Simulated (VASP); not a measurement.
Runs of VASP 6.6.1 on Ca. The structure is that of space group Im-3m (No. 229), or close to it. The cells are those of the table. 

```tsv
cell	gap on the mesh (eV)	pressure (GPa)
a = 3.893 Å, angles 109.7, 109.7, 108.9°, 1 atom	none	-0.7
a = 3.926 Å, angles 110.4, 110.4, 107.6°, 1 atom	none	-1.1
a = 3.906 Å, angles 110.0, 110.0, 108.4°, 1 atom	none	-0.9
a = 3.919 Å, angles 110.3, 110.3, 107.9°, 1 atom	none	(a)
```

Alike in all rows: task single point; level r2SCAN; potentials or basis VASP PAW PBE potentials, release 64 (Ca_sv); no spin polarisation; k mesh 16 × 16 × 16; cutoff (eV) 520; smearing gaussian 0.15 eV.

**Question.** Estimate the missing entries.

**Answer.** (a) -1.0.

Caveats: the PAW data sets were made with another functional, which shifts forces and pressure a little.

A gap of «none» marks levels without a gap at the run's occupations.

Cost: 4 timed runs behind this (r2SCAN single point) took 10 to 14 min of wall time each, on one MPI rank of Intel Xeon Platinum 8259CL (Skylake/Cascade Lake). Launch command: `mpirun -np 1 vasp_std > vasp.out`. The hosts were shared with other jobs.
